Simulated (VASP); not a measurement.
# TaN (P-62m) in VASP: a series of runs, part 3 of 3

VASP 6.6.1. The steps go on from the part before.

### Step 6. Electric field gradients, PBEsol (10.66 Å³/atom)

This run uses another cell than the first one, of 10.66 Å³/atom.

Input file INCAR:

```
ALGO     = Normal         # electronic algorithm
EDIFF    = 1E-8           # SCF threshold, eV
ENCUT    = 520            # plane-wave cutoff, eV
GGA      = PS             # functional
GGA_COMPAT= F            
ISIF     = 2              # what is computed and relaxed
ISMEAR   = -1             # smearing method
LASPH    = T              # aspherical terms in the spheres
LCHARG   = F              # write CHGCAR
LEFG     = T            
LREAL    = F              # projectors in reciprocal space
LWAVE    = F              # write WAVECAR
NBANDS   = 33             # bands
NELM     = 120            # most SCF steps
PREC     = Accurate       # precision mode
SIGMA    = 0.01           # smearing width, eV
```

Input file KPOINTS:

```
k-points
0
Gamma
  6 6 9
```

Input file POSCAR:

```
TaN
1.0
    5.0899302701      0.0000000000      0.0000000000
   -2.5449651350      4.4080089174      0.0000000000
    0.0000000000      0.0000000000      2.8515751625
Ta N
3 3
Direct
    0.3333333333      0.6666666667      0.5000000000
    0.6666666667      0.3333333333      0.5000000000
    0.0000000000      0.0000000000      0.0000000000
    0.3928500000      0.0000000000      0.0000000000
    0.6071500000      0.6071500000      0.0000000000
    0.0000000000      0.3928500000      0.0000000000
```

Potentials or basis: VASP PAW PBE potentials, release 64 (Ta_pv, N).

Launch:

```
$ cat potpaw_PBE.64/Ta_pv/POTCAR potpaw_PBE.64/N/POTCAR > POTCAR
$ mpirun -np 1 vasp_std > vasp.out
```

OUTCAR:

```text
EDIFF = 1E-8
   ENCUT = 520
   GGA = PS
   ISIF = 2
   ISMEAR = -1
   LASPH = T
   LREAL = F
   NELM = 120
   PREC = Accurate

 ion  position               nearest neighbor table
   1  0.333  0.667  0.500-   4 2.12   4 2.12   6 2.12   6 2.12   5 2.12   5 2.12   2 2.94   2 2.94
                             2 2.94   3 3.27   3 3.27   3 3.27   3 3.27   3 3.27   3 3.27
   2  0.667  0.333  0.500-   6 2.12   6 2.12   4 2.12   4 2.12   5 2.12   5 2.12   1 2.94   1 2.94
                             1 2.94   3 3.27   3 3.27   3 3.27   3 3.27   3 3.27   3 3.27
   3  0.000  0.000  0.000-   6 2.00   4 2.00   5 2.00   2 3.27   1 3.27   1 3.27   2 3.27   1 3.27
                             1 3.27   2 3.27   2 3.27   2 3.27   2 3.27   1 3.27   1 3.27
   4  0.393  0.000  0.000-   3 2.00   1 2.12   1 2.12   2 2.12   2 2.12
   5  0.607  0.607  0.000-   3 2.00   2 2.12   2 2.12   1 2.12   1 2.12
   6  0.000  0.393  0.000-   3 2.00   2 2.12   2 2.12   1 2.12   1 2.12

  LATTYP: Found a hexagonal cell.
 ALAT       =     5.0899302701
 C/A-ratio  =     0.5602385516

  Lattice vectors:

 A1 = (   5.0899302701,   0.0000000000,   0.0000000000)
 A2 = (  -2.5449651350,   4.4080089174,   0.0000000000)
 A3 = (   0.0000000000,   0.0000000000,   2.8515751625)

Analysis of symmetry for initial positions (statically):
=====================================================================
 Subroutine PRICEL returns:
 Original cell was already a primitive cell.

 Routine SETGRP: Setting up the symmetry group for a
 hexagonal supercell.

 Subroutine GETGRP returns: Found 12 space group operations
 (whereof 12 operations were pure point group operations)
 out of a pool of 24 trial point group operations.

The static configuration has the point symmetry D_3h.

Analysis of symmetry for dynamics (positions and initial velocities):
=====================================================================
 Subroutine PRICEL returns:
 Original cell was already a primitive cell.

 Routine SETGRP: Setting up the symmetry group for a
 hexagonal supercell.

 Subroutine GETGRP returns: Found 12 space group operations
 (whereof 12 operations were pure point group operations)
 out of a pool of 24 trial point group operations.

The dynamic configuration has the point symmetry D_3h.

 Subroutine INISYM returns: Found 12 space group operations
 (whereof 12 operations are pure point group operations),
 and found     1 'primitive' translations

----------------------------------------------------------------------------------------

                                     Primitive cell

  volume of cell :      63.9792

  direct lattice vectors                    reciprocal lattice vectors
     5.089930270  0.000000000  0.000000000     0.196466346  0.113429898  0.000000000
    -2.544965135  4.408008917  0.000000000     0.000000000  0.226859795  0.000000000
     0.000000000  0.000000000  2.851575163     0.000000000  0.000000000  0.350683374

  length of vectors
     5.089930270  5.089930270  2.851575163     0.226859795  0.226859795  0.350683374

  position of ions in fractional coordinates (direct lattice)
[... 111 lines left out ...]
   LORBIT       =      0    0 simple, 1 ext, 2 COOP (PROOUT), +10 PAW based schemes
   GGA     = PS    functional components
   LHFCALC =     F    Hartree Fock is set to
   AEXX    =    0.0000 exact exchange contribution
   IVDW    =     0    specifies the selected vdW correction
   LEPSILON=     F    determine dielectric tensor
   LRPA    =     F    only Hartree local field effects (RPA)
 non-spin polarized calculation
  energy-cutoff  :      520.00
  volume of cell :       63.98
 maximum number of plane-waves:      1763
 NGX is ok and might be reduce to    40
   NGX = 19   NGY = 19   NGZ = 11

 number of electron      47.9999998 magnetization

 Free energy of the ion-electron system (eV)
  ---------------------------------------------------
  ext. energy  EPLUGINS =         0.00000000
  ---------------------------------------------------
  free energy    TOTEN  =       -71.22788196 eV

  energy without entropy =      -71.22695329  energy(sigma->0) =      -71.22741762

 E-fermi :   8.8571     XC(G=0): -13.4956

 val. band max:        8.8459456936   @ k =   0.1667  -0.0000   0.3333
 cond. band min:       8.8660331934   @ k =   0.1667  -0.0000   0.2222
 fundamental gap:      0.0200874998
 Fermi energy:         8.8570850962

 k-point     1 :       0.0000    0.0000    0.0000
  band No.  band energies     occupation
      1     -27.3272      2.00000
      2     -27.3272      2.00000
      3     -26.9133      2.00000
      4     -26.9133      2.00000
      5     -26.6744      2.00000
      6     -26.5346      2.00000
[... 853 lines left out ...]
     32      12.9264      0.00000
     33      14.3779      0.00000

 [... further k-points ...]

------------------------ aborting loop because EDIFF is reached ----------------------------------------

  FORCE on cell =-STRESS in cart. coord.  units (eV):
  Direction    XX          YY          ZZ          XY          YZ          ZX
  --------------------------------------------------------------------------------------
  -------------------------------------------------------------------------------------
  Total        7.9814602      7.9814602      7.9325450      0.0000000      0.0000000      0.0000000
  in kB      199.8728541    199.8728541    198.6479129      0.0000000      0.0000000      0.0000000
  external PRESSURE =     199.4645404 kB  Pullay stress =       0.0000000 kB

 VOLUME and BASIS-vectors are now :
 -----------------------------------------------------------------------------
  energy-cutoff  :      520.00
  volume of cell :       63.98
      direct lattice vectors                 reciprocal lattice vectors
     5.089930270  0.000000000  0.000000000     0.196466346  0.113429898  0.000000000
    -2.544965135  4.408008917  0.000000000     0.000000000  0.226859795  0.000000000
     0.000000000  0.000000000  2.851575163     0.000000000  0.000000000  0.350683374

 POSITION                                       TOTAL-FORCE (eV/Angst)
 -----------------------------------------------------------------------------------
     -0.00000      2.93867      1.42579        -0.000000     -0.000000      0.000000
      2.54497      1.46934      1.42579        -0.000000     -0.000000      0.000000
      0.00000      0.00000      0.00000        -0.000000     -0.000000      0.000000
      1.99958      0.00000      0.00000         0.319164     -0.000000     -0.000000
      1.54518      2.67632      0.00000        -0.159582     -0.276404     -0.000000
     -0.99979      1.73169      0.00000        -0.159582      0.276404      0.000000
 -----------------------------------------------------------------------------------
    total drift:                               -0.000001     -0.000001      0.000000

  FREE ENERGIE OF THE ION-ELECTRON SYSTEM (eV)
  ---------------------------------------------------
  free  energy   TOTEN  =       -71.2278819557 eV

  energy  without entropy=      -71.2269532921  energy(sigma->0) =      -71.22741762

 Electric field gradients (V/A^2)
---------------------------------------------------------------------
 ion       V_xx      V_yy      V_zz      V_xy      V_xz      V_yz
---------------------------------------------------------------------
   1     111.559   111.559  -223.118     0.000     0.000    -0.000
   2     111.559   111.559  -223.118     0.000     0.000    -0.000
   3    -104.157  -104.158   208.314    -0.001     0.000     0.000
   4     -13.789     4.472     9.317    -0.000    -0.000     0.000
   5      -0.093    -9.224     9.317    -7.908     0.000    -0.000
   6      -0.093    -9.224     9.317     7.907    -0.000    -0.000
---------------------------------------------------------------------

 Electric field gradients after diagonalization (V/A^2)
 (convention: |V_zz| > |V_xx| > |V_yy|)
----------------------------------------------------------------------
 ion       V_xx      V_yy      V_zz     asymmetry (V_yy - V_xx)/ V_zz
----------------------------------------------------------------------
   1     111.559   111.559  -223.118       0.000
   2     111.559   111.559  -223.118       0.000
   3    -104.158  -104.156   208.314       0.000
   4       9.317     4.472   -13.789       0.351
   5       9.317     4.473   -13.790       0.351
   6       9.317     4.472   -13.789       0.351
----------------------------------------------------------------------

           NMR quadrupolar parameters

 Cq : quadrupolar parameter    Cq=e*Q*V_zz/h
 eta: asymmetry parameters     (V_yy - V_xx)/ V_zz
 Q  : nuclear electric quadrupole moment in mb (millibarn)
----------------------------------------------------------------------
 ion       Cq(MHz)       eta       Q (mb)
----------------------------------------------------------------------
   1      -0.539       0.000       1.000
   2      -0.539       0.000       1.000
   3       0.504       0.000       1.000
   4      -0.033       0.351       1.000
   5      -0.033       0.351       1.000
   6      -0.033       0.351       1.000
----------------------------------------------------------------------
```

Run time: 64 s. Hardware: 1 thread of Oxide Virtual Turin-like, shared host; peak memory 0.19 GiB.

Results:

* Free energy: -71.2279 eV
* Pressure: 19.9 GPa
* Largest force: 0.319 eV/Å
* Band gap on the k mesh: zero (bands 24 and 25 overlap by 3.30 eV)
* Largest electric field gradient by atom: Ta -223.1, +208.3 (each value once); N -13.8 V/Å²

Forces on the atoms (eV/Å):
```
Ta   0.000  0.000  0.000
Ta   0.000  0.000  0.000
Ta   0.000  0.000  0.000
N    0.319  0.000  0.000
N   -0.160 -0.276  0.000
N   -0.160  0.276  0.000
```

Electric field gradients, principal values (V/Å²):
```
atom     least    middle  greatest (by size)
1 Ta   111.559   111.559            -223.118
2 Ta   111.559   111.559            -223.118
3 Ta  -104.156  -104.158             208.314
 4 N     4.472     9.317             -13.789
 5 N     4.473     9.317             -13.790
 6 N     4.472     9.317             -13.789
```

Caveat: the cell stands under pressure; without QUAD_EFG the Cq values of the log hold for a quadrupole moment of 1 mb, not for the nuclei; the PAW data sets were made with another functional, which shifts forces and pressure a little; spin-orbit coupling is left out, which moves the levels of the heavy elements.

### Step 7. Overview

| potentials or basis | cell | gap on the mesh (eV) | pressure (GPa) | largest force (eV/Å) |
| --- | --- | --- | --- | --- |
| VASP PAW PBE potentials, release 64 (Ta_sv_GW, N) | a = 5.126, b = 5.126, c = 2.872 Å, angles 90.0, 90.0, 120.0°, 6 atoms | none | 10.3 | 0.21 |
| VASP PAW PBE potentials, release 64 (Ta_pv, N) | a = 5.144, b = 5.144, c = 2.911 Å, angles 90.0, 90.0, 120.0°, 6 atoms | none | 3.7 | 0.19 |
| VASP PAW PBE potentials, release 64 (Ta_sv_GW, N) | a = 5.196, b = 5.196, c = 2.911 Å, angles 90.0, 90.0, 120.0°, 6 atoms | none | -4.0 | 0.03 |
| VASP PAW PBE potentials, release 64 (Ta_pv, N) | a = 5.090, b = 5.090, c = 2.852 Å, angles 90.0, 90.0, 120.0°, 6 atoms | none | 19.9 | 0.32 |

Alike in all rows: task electric field gradients; level PBEsol; no spin polarisation; k mesh 6 × 6 × 9; cutoff (eV) 520; smearing fermi-dirac 0.01 eV.

Caveats: the PAW data sets were made with another functional, which shifts forces and pressure a little; spin-orbit coupling is left out, which moves the levels of the heavy elements; the cell stands under pressure (at least some runs); the stress differs along the axes, from -0 to 6 GPa (at least some runs); the cell stands under tension (at least some runs).

Absolute energies hang on the potentials; compare differences alone.

The gap in the log of VASP goes by the Fermi energy; the results here count the filled bands.